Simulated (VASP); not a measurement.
# ZrS2: single point with PBE

ZrS2, a slab with vacuum:

```
CELL_PARAMETERS angstrom
3.57777 0.00000 0.00000
-1.78888 3.09844 0.00000
0.00000 0.00000 30.93155
ATOMIC_POSITIONS crystal
Zr 0.33333 0.66667 0.29097
S 0.66667 0.33333 0.34150
S 0.66667 0.33333 0.24043
```

```json
{
  "Program": "VASP 6.6.1",
  "Task": "single point",
  "Functional": "PBE",
  "Potentials or basis": "VASP PAW PBE potentials, release 64 (Zr_sv, S)",
  "Cutoff": "400 eV",
  "k mesh": "6 × 6 × 1",
  "Occupations": "gaussian, width 0.01 eV",
  "Spin": "non-collinear spin, zero start, spin-orbit coupling",
  "Starting moments": "[[0.0, 0.0, 0.0], [0.0, 0.0, 0.0], [0.0, 0.0, 0.0]] μB",
  "Dipole correction": "yes",
  "Further INCAR settings": "ALGO = Normal; EDIFF = 1e-06; NBANDS = 37; NELMDL = -8"
}
```

```yaml
Largest_force: 0.121 eV/Å
Net_moment: 0.00 μB per cell
Valence_electrons_inside_the_program's_atomic_spheres: Zr 9.68; S 3.73
```

Forces on the atoms (eV/Å):
```
Zr   0.000  0.000  0.000
S    0.000  0.000  0.121
S    0.000  0.000 -0.121
```

Moments on the atoms (μB; x, y, z):
```
Zr  0.00 0.00 0.00
S   0.00 0.00 0.00
S   0.00 0.00 0.00
```

It took 5.1 min on 1 thread of Intel(R) Xeon(R) Platinum 8488C (Sapphire Rapids), with other jobs on the host, peak memory 0.84 GiB.
